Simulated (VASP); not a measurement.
# Mg (P6_3/mmc) in VASP: a series of runs

Mg is run at these levels: LDA; tasks: single point, relaxation of volume and atoms at fixed shape.

All numbers are computed with VASP 6.6.1; they aren't measurements. Logs are shortened: lines on timing, memory, paths and dates and some standing lists are left out, and cuts for length are marked.

## Step 1: The cell of the first run

Symmetry: P6_3/mmc, No. 194, hexagonal system. Conventional cell: a = 3.132 Å, b = 3.132 Å, c = 5.084 Å, α = 90.00°, β = 90.00°, γ = 120.00°. Mg (site symmetry -6m2) has 12 Mg at 3.12 to 3.13 Å within 4.1 Å.

## Step 2: Single point, LDA

The input, INCAR:

```
SYSTEM = Mg
PREC = Accurate
ENCUT = 520
EDIFF = 1E-6
ISMEAR = 1
SIGMA = 0.05
LREAL = .FALSE.
LASPH = .TRUE.
NELM = 80
ALGO = Normal
ISIF = 2
LWAVE = .FALSE.
LCHARG = .TRUE.
LELF = .TRUE.
LVHAR = .TRUE.
NBANDS = 9
```

The input, KPOINTS:

```
regular mesh
0
G
  15 15 8
  0 0 0
```

The input, POSCAR:

```
Mg
1.0
    3.1317285593      0.0000000000      0.0000000000
   -1.5658642797      2.7121564901      0.0000000000
    0.0000000000      0.0000000000      5.0843627295
Mg
2
Direct
    0.3333333333      0.6666666667      0.2500000000
    0.6666666667      0.3333333333      0.7500000000
```

Potentials or basis: VASP PAW LDA potentials, release 64 (Mg).

The run is started by

```console
$ cat potpaw_LDA.64/Mg/POTCAR > POTCAR
$ mpirun -np 1 vasp_std > vasp.out
```

OUTCAR:

```text
SYSTEM = Mg
   PREC = Accurate
   ENCUT = 520
   EDIFF = 1E-6
   ISMEAR = 1
   LREAL = .FALSE.
   LASPH = .TRUE.
   NELM = 80
   ISIF = 2

 ion  position               nearest neighbor table
   1  0.333  0.667  0.250-   2 3.12   2 3.12   2 3.12   2 3.12   2 3.12   2 3.12
   2  0.667  0.333  0.750-   1 3.12   1 3.12   1 3.12   1 3.12   1 3.12   1 3.12

  LATTYP: Found a hexagonal cell.
 ALAT       =     3.1317285593
 C/A-ratio  =     1.6235004513

  Lattice vectors:

 A1 = (   3.1317285593,   0.0000000000,   0.0000000000)
 A2 = (  -1.5658642797,   2.7121564901,   0.0000000000)
 A3 = (   0.0000000000,   0.0000000000,   5.0843627295)

Analysis of symmetry for initial positions (statically):
=====================================================================
 Subroutine PRICEL returns:
 Original cell was already a primitive cell.

 Routine SETGRP: Setting up the symmetry group for a
 hexagonal supercell.

 Subroutine GETGRP returns: Found 24 space group operations
 (whereof 12 operations were pure point group operations)
 out of a pool of 24 trial point group operations.

The static configuration has the point symmetry D_3d.
 The point group associated with its full space group is D_6h.

Analysis of symmetry for dynamics (positions and initial velocities):
=====================================================================
 Subroutine PRICEL returns:
 Original cell was already a primitive cell.

 Routine SETGRP: Setting up the symmetry group for a
 hexagonal supercell.

 Subroutine GETGRP returns: Found 24 space group operations
 (whereof 12 operations were pure point group operations)
 out of a pool of 24 trial point group operations.

The dynamic configuration has the point symmetry D_3d.
 The point group associated with its full space group is D_6h.

 Subroutine INISYM returns: Found 24 space group operations
 (whereof 12 operations are pure point group operations),
 and found     1 'primitive' translations

----------------------------------------------------------------------------------------

                                     Primitive cell

  volume of cell :      43.1852

  direct lattice vectors                    reciprocal lattice vectors
     3.131728559  0.000000000  0.000000000     0.319312476  0.184355144  0.000000000
    -1.565864280  2.712156490  0.000000000     0.000000000  0.368710288  0.000000000
     0.000000000  0.000000000  5.084362729     0.000000000  0.000000000  0.196681483

  length of vectors
     3.131728559  3.131728559  5.084362729     0.368710288  0.368710288  0.196681483

  position of ions in fractional coordinates (direct lattice)
     0.333333333  0.666666667  0.250000000
     0.666666667  0.333333333  0.750000000

  ion indices of the primitive-cell ions
   primitive index   ion index
                 1           1
                 2           2

----------------------------------------------------------------------------------------

 KPOINTS: regular mesh

Automatic generation of k-mesh.
 Grid dimensions read from file:
 generate k-points for:   15   15    8

 Generating k-lattice:

  Cartesian coordinates                     Fractional coordinates (reciprocal lattice)
     0.021287498  0.012290343  0.000000000     0.066666667  0.000000000  0.000000000
     0.000000000  0.024580686  0.000000000     0.000000000  0.066666667  0.000000000
     0.000000000  0.000000000  0.024585185     0.000000000  0.000000000  0.125000000

  Length of vectors
     0.024580686  0.024580686  0.024585185

  Shift w.r.t. Gamma in fractional coordinates (k-lattice)
     0.000000000  0.000000000  0.000000000

 Subroutine IBZKPT returns following result:
 ===========================================

 Found    135 irreducible k-points:

 Following reciprocal coordinates:
            Coordinates               Weight
  0.000000  0.000000  0.000000      1.000000
  0.066667  0.000000  0.000000      6.000000
  0.133333  0.000000  0.000000      6.000000
  0.200000  0.000000  0.000000      6.000000
  0.266667  0.000000  0.000000      6.000000
  0.333333  0.000000  0.000000      6.000000
[... 16 lines left out ...]
  0.333333  0.200000  0.000000     12.000000
  0.400000  0.200000  0.000000      6.000000
 [... further k-points ...]
   k-points           NKPTS =    135   k-points in BZ     NKDIM =    135   number of bands    NBANDS=      9
   number of dos      NEDOS =    301   number of ions     NIONS =      2
   total plane-waves  NPLWV =  23040
   dimension x,y,z NGX =    24 NGY =   24 NGZ =   40
   dimension x,y,z NGXF=    48 NGYF=   48 NGZF=   80
   ions per type =               2
   NGX,Y,Z   is equivalent  to a cutoff of  12.74, 12.74, 13.08 a.u.
   NGXF,Y,Z  is equivalent  to a cutoff of  25.48, 25.48, 26.16 a.u.
 SYSTEM =  Mg
   PREC   = accura    normal or accurate (medium, high low for compatibility)
   ISTART =      0    job   : 0-new  1-cont  2-samecut
   ICHARG =      2    charge: 1-file 2-atom 10-const
   ISPIN  =      1    spin polarized calculation?
   LNONCOLLINEAR =      F non collinear calculations
   LSORBIT =      F    spin-orbit coupling
   LASPH  =      T    aspherical Exc in radial PAW
   ENCUT  =  520.0 eV  38.22 Ry    6.18 a.u.   5.82  5.82  9.45*2*pi/ulx,y,z
   NELM   =     80;   NELMIN=  2; NELMDL= -5     # of ELM steps
   EDIFF  = 0.1E-05   stopping-criterion for ELM
   LREAL  =      F    real-space projection
   EDIFFG = 0.1E-04   stopping-criterion for IOM
   NSW    =      0    number of steps for IOM
   IBRION =     -1    ionic relax: 0-MD 1-quasi-New 2-CG
   NFREE  =      0    steps in history (QN), initial steepest desc. (CG)
   ISIF   =      2    stress and relaxation
   ISYM   =      2    0-nonsym 1-usesym 2-fastsym
   POTIM  = 0.5000    time-step for ionic-motion
   TEBEG  =    0.0;   TEEND  =   0.0 temperature during run
   PSTRESS=    0.0 pullay stress
   NELECT =       4.0000    total number of electrons
   NUPDOWN=      -1.0000    fix difference up-down
   EMIN   =  10.00;   EMAX   =-10.00  energy-range for DOS
   EFERMI =   0.00;   METHOD = LEGACY
   ISMEAR =     1;   SIGMA  =   0.05  broadening in eV -4-tet -1-fermi 0-gaus
   EFERMI_NEDOS =   21; number of points for ismear=-14 and -15
   IALGO  =     38    algorithm
   IMIX   =      4    mixing-type and parameters
     AMIX     =   0.40;   BMIX     =  1.00
     AMIX_MAG =   1.60;   BMIX_MAG =  1.00
  volume/ion in A,a.u.               =      21.59       145.71
  Fermi-wavevector in a.u.,A,eV,Ry     =   0.740713  1.399744  7.464905  0.548655
  Thomas-Fermi vector in A             =   1.835180
   LORBIT       =      0    0 simple, 1 ext, 2 COOP (PROOUT), +10 PAW based schemes
   GGA     = CA    functional components
   LHFCALC =     F    Hartree Fock is set to
   AEXX    =    0.0000 exact exchange contribution
   IVDW    =     0    specifies the selected vdW correction
   LEPSILON=     F    determine dielectric tensor
   LRPA    =     F    only Hartree local field effects (RPA)
 non-spin polarized calculation
 Methfessel and Paxton  Order N= 1 SIGMA  =   0.05
  energy-cutoff  :      520.00
  volume of cell :       43.19
 maximum number of plane-waves:      1182
 NGX is ok and might be reduce to    24

 number of electron       4.0000000 magnetization

 Free energy of the ion-electron system (eV)
  ---------------------------------------------------
  ext. energy  EPLUGINS =         0.00000000
  ---------------------------------------------------
  free energy    TOTEN  =        -3.61943907 eV

  energy without entropy =       -3.61935248  energy(sigma->0) =       -3.61941021

 E-fermi :   2.7997     XC(G=0):  -8.8794

 val. band max:        2.7973935690   @ k =   0.3333   0.3333   0.3750
 cond. band min:       2.8430365667   @ k =   0.4000   0.0667   0.2500
 fundamental gap:      0.0456429977
 Fermi energy:         2.7997220738

 k-point     1 :       0.0000    0.0000    0.0000
  band No.  band energies     occupation
      1      -4.3919      2.00000
      2       1.0432      2.00000
      3       1.5215      2.00000
      4      14.0463      0.00000
      5      14.0463      0.00000
      6      14.2167      0.00000
      7      14.2167      0.00000
      8      14.9672      0.00000
      9      16.7445      0.00000

 k-point     2 :       0.0667    0.0000    0.0000
  band No.  band energies     occupation
      1      -4.3008      2.00000
      2       1.1256      2.00000
      3       1.6099      2.00000
      4      12.2653      0.00000
      5      13.0831      0.00000
      6      13.9080      0.00000
      7      15.3021      0.00000
      8      15.7380      0.00000
      9      17.0336      0.00000

 k-point     3 :       0.1333    0.0000    0.0000
  band No.  band energies     occupation
      1      -4.0283      2.00000
      2       1.3729      2.00000
      3       1.8727      2.00000
      4      10.1643      0.00000
      5      12.1852      0.00000
      6      12.9325      0.00000
      7      15.0140      0.00000
      8      15.5711      0.00000
      9      16.3958      0.00000

 k-point     4 :       0.2000    0.0000    0.0000
  band No.  band energies     occupation
      1      -3.5758      2.00000
      2       1.7854      2.00000
      3       2.3016      2.00000
      4       8.1498      0.00000
      5      11.4366      0.00000
      6      11.8781      0.00000
      7      13.0011      0.00000
      8      14.3240      0.00000
      9      16.0609      0.00000
[... 205 lines left out ...]
 k-point    22 :       0.2667    0.2000    0.0000
  band No.  band energies     occupation
      1      -1.0845      2.00000
      2       3.7339     -0.00000
      3       4.1012      0.00000
      4       4.7121      0.00000
      5       5.9359      0.00000
      6       9.0661      0.00000
      7      10.1219      0.00000
      8      10.4678      0.00000
      9      11.6514      0.00000

 k-point    23 :       0.3333    0.2000    0.0000
  band No.  band energies     occupation
      1      -0.0395      2.00000
      2       2.4862      2.00000
      3       4.7557      0.00000
      4       5.0914      0.00000
      5       6.2558      0.00000
      6       7.6065      0.00000
      7       8.8872      0.00000
      8      10.1786      0.00000
      9      11.3577      0.00000

 k-point    24 :       0.4000    0.2000    0.0000
  band No.  band energies     occupation
      1       1.1395      2.00000
      2       1.1793      2.00000
      3       4.7687      0.00000
      4       6.0843      0.00000
      5       6.4517      0.00000
      6       6.7012      0.00000
      7       8.1903      0.00000
      8      10.0872      0.00000
      9      11.2664      0.00000

 [... further k-points ...]
[... 5 lines left out ...]
  --------------------------------------------------------------------------------------
  -------------------------------------------------------------------------------------
  Total       -0.0084887     -0.0084887     -0.2601279      0.0000000      0.0000000     -0.0000000
  in kB       -0.3149317     -0.3149317     -9.6507727      0.0000000      0.0000000     -0.0000000
  external PRESSURE =      -3.4268787 kB  Pullay stress =       0.0000000 kB

 VOLUME and BASIS-vectors are now :
 -----------------------------------------------------------------------------
  energy-cutoff  :      520.00
  volume of cell :       43.19
      direct lattice vectors                 reciprocal lattice vectors
     3.131728559  0.000000000  0.000000000     0.319312476  0.184355144  0.000000000
    -1.565864280  2.712156490  0.000000000     0.000000000  0.368710288  0.000000000
     0.000000000  0.000000000  5.084362729     0.000000000  0.000000000  0.196681483

 POSITION                                       TOTAL-FORCE (eV/Angst)
 -----------------------------------------------------------------------------------
     -0.00000      1.80810      1.27109        -0.000000      0.000000      0.000000
      1.56586      0.90405      3.81327         0.000000     -0.000000      0.000000
 -----------------------------------------------------------------------------------
    total drift:                                0.000000     -0.000000      0.000000

  FREE ENERGIE OF THE ION-ELECTRON SYSTEM (eV)
  ---------------------------------------------------
  free  energy   TOTEN  =        -3.6194390726 eV

  energy  without entropy=       -3.6193524787  energy(sigma->0) =       -3.61941021
```

Run time: 43 s. Hardware: 1 thread of Intel Xeon 8259CL, shared host; peak memory 0.17 GiB.

What came out:

```yaml
Free_energy: -3.6194 eV
Pressure: -0.3 GPa
Band_gap_on_the_k_mesh: zero (bands 2 and 3 overlap by 2.21 eV)
```

Stress tensor (GPa, compression positive):
```
-0.03  0.00  0.00
 0.00 -0.03  0.00
 0.00  0.00 -0.97
```

Levels at points of the mesh, in eV from the Fermi level:
| k point | band 1 | band 2 | band 3 | band 4 | band 5 | band 6 | band 7 |
| --- | --- | --- | --- | --- | --- | --- | --- |
| (0.00, 0.00, 0.00) | -7.19 | -1.76 | -1.28 | 11.25 | 11.25 | 11.42 | 11.42 |
| (0.00, 0.00, 0.50) | -5.75 | -5.75 | 5.19 | 5.19 | 12.00 | 12.00 | 12.00 |

## Step 3: Relaxation of volume and atoms at fixed shape, LDA

This run uses another cell than the first one, of 23.24 Å³/atom.

The input, INCAR:

```
SYSTEM = Mg
PREC = Accurate
ENCUT = 600
EDIFF = 1E-6
ISMEAR = 1
SIGMA = 0.05
LREAL = .FALSE.
LASPH = .TRUE.
NELM = 100
ALGO = Normal
ISIF = 8
LWAVE = .FALSE.
LCHARG = .FALSE.
IBRION = 2
NSW = 50
EDIFFG = -0.02
```

KPOINTS is that of step 2.

The input, POSCAR:

```
Mg
1.0
    3.2093000000      0.0000000000      0.0000000000
   -1.6046500000      2.7793353300      0.0000000000
    0.0000000000      0.0000000000      5.2103000000
Mg
2
Direct
    0.3333333333      0.6666666667      0.2500000000
    0.6666666667      0.3333333333      0.7500000000
```

Potentials or basis: VASP PAW LDA potentials, release 64 (Mg).

The run is started by

```console
$ cat potpaw_LDA.64/Mg/POTCAR > POTCAR
$ mpirun -np 1 vasp_std > vasp.out
```

OUTCAR:

```text
SYSTEM = Mg
   PREC = Accurate
   ENCUT = 600
   EDIFF = 1E-6
   ISMEAR = 1
   LREAL = .FALSE.
   LASPH = .TRUE.
   NELM = 100
   ISIF = 8
   IBRION = 2
   NSW = 50
   EDIFFG = -0.02

 ion  position               nearest neighbor table
   1  0.333  0.667  0.250-   2 3.20   2 3.20   2 3.20   2 3.20   2 3.20   2 3.20
   2  0.667  0.333  0.750-   1 3.20   1 3.20   1 3.20   1 3.20   1 3.20   1 3.20

  LATTYP: Found a hexagonal cell.
 ALAT       =     3.2093000000
 C/A-ratio  =     1.6235004518

  Lattice vectors:

 A1 = (   3.2093000000,   0.0000000000,   0.0000000000)
 A2 = (  -1.6046500000,   2.7793353300,   0.0000000000)
 A3 = (   0.0000000000,   0.0000000000,   5.2103000000)

Analysis of symmetry for initial positions (statically):
=====================================================================
 Subroutine PRICEL returns:
 Original cell was already a primitive cell.

 Routine SETGRP: Setting up the symmetry group for a
 hexagonal supercell.

 Subroutine GETGRP returns: Found 24 space group operations
 (whereof 12 operations were pure point group operations)
 out of a pool of 24 trial point group operations.
[... 170 lines left out ...]

  FORCE on cell =-STRESS in cart. coord.  units (eV):
  Direction    XX          YY          ZZ          XY          YZ          ZX
  --------------------------------------------------------------------------------------
  -------------------------------------------------------------------------------------
  Total       -0.7428608     -0.7428608     -0.9676344      0.0000000     -0.0000000      0.0000000
  in kB      -25.6096737    -25.6096737    -33.3586049      0.0000000     -0.0000000      0.0000000
  external PRESSURE =     -28.1926508 kB  Pullay stress =       0.0000000 kB
[... 59 lines left out ...]
--------------------------------------- Ionic step        3  -------------------------------------------

 number of electron       4.0000000 magnetization

 Free energy of the ion-electron system (eV)
  ---------------------------------------------------
  ext. energy  EPLUGINS =         0.00000000
  ---------------------------------------------------
  free energy    TOTEN  =        -3.61995696 eV

  energy without entropy =       -3.61990853  energy(sigma->0) =       -3.61994082

 E-fermi :   2.8394     XC(G=0):  -8.9049

 val. band max:        2.8388852599   @ k =   0.3333   0.3333   0.3750
 cond. band min:       2.8879935764   @ k =   0.0667   0.0000   0.1250
 fundamental gap:      0.0491083166
 Fermi energy:         2.8394387710

 k-point     1 :       0.0000    0.0000    0.0000
  band No.  band energies     occupation
      1      -4.3840      2.00000
      2       1.0723      2.00000
      3       1.5643      2.00000
      4      14.1339      0.00000
      5      14.1340      0.00000
      6      14.3212      0.00000
[... 199 lines left out ...]
 k-point    24 :       0.4000    0.2000    0.0000
  band No.  band energies     occupation
      1       1.1703      2.00000
      2       1.2172      2.00000
      3       4.8157      0.00000
      4       6.1405      0.00000
      5       6.4998      0.00000
      6       6.7674      0.00000

 [... further k-points ...]
[... 5 lines left out ...]
  --------------------------------------------------------------------------------------
  -------------------------------------------------------------------------------------
  Total        0.0755338      0.0755338     -0.1746514      0.0000000      0.0000000      0.0000000
  in kB        2.8240781      2.8240781     -6.5299133      0.0000000      0.0000000      0.0000000
  external PRESSURE =      -0.2939190 kB  Pullay stress =       0.0000000 kB
[... 17 lines left out ...]
  FREE ENERGIE OF THE ION-ELECTRON SYSTEM (eV)
  ---------------------------------------------------
  free  energy   TOTEN  =        -3.6199569608 eV

  energy  without entropy=       -3.6199085266  energy(sigma->0) =       -3.61994082

 reached required accuracy - stopping structural energy minimisation
```

CONTCAR:

```text
Mg
   1.00000000000000
     3.1236623524057792    0.0000000000000000    0.0000000000000000
    -1.5618311762028896    2.7051709516194475    0.0000000000000000
     0.0000000000000000    0.0000000000000000    5.0712672404386732
  Mg
     2
Direct
     0.3333333332999970    0.6666666667000030    0.2500000000000000
     0.6666666667000030    0.3333333332999970    0.7500000000000000

  0.00000000E+00  0.00000000E+00  0.00000000E+00
  0.00000000E+00  0.00000000E+00  0.00000000E+00
```

It took 95 s on 1 thread of Intel Xeon 8259CL, shared host; peak memory 0.2 GiB.

Results:

```
Free energy                           : -3.6200 eV
Relaxed volume                        : 21.43 Å³/atom
Relaxed cell                          : a = 3.124 Å, b = 3.124 Å, c = 5.071 Å, α = 90.00°, β = 90.00°, γ = 120.00°
Space group after relaxing (to 0.1 Å) : P6_3/mmc (No. 194)
Energy gained by relaxing             : 17.3 meV/atom
Ionic steps                           : 3
Pressure after relaxing               : 0.0 GPa
Band gap on the k mesh                : zero (bands 2 and 3 overlap by 2.21 eV)
```

Step by step:
| step | energy change (eV) | largest force (eV/Å) | pressure (GPa) | volume (Å³) |
| --- | --- | --- | --- | --- |
| 1 | 0.0000 | 0.0000 | -2.82 | 46.47 |
| 2 | -0.0320 | 0.0000 | -0.87 | 43.78 |
| 3 | -0.0346 | 0.0000 | -0.03 | 42.85 |

Final structure:
```
Mg
1.0
     3.12366    0.00000    0.00000
    -1.56183    2.70517    0.00000
     0.00000    0.00000    5.07127
Mg
2
Direct
  0.33333 0.66667 0.25000
  0.66667 0.33333 0.75000
```

The gap in the log of VASP goes by the Fermi energy; the results here count the filled bands.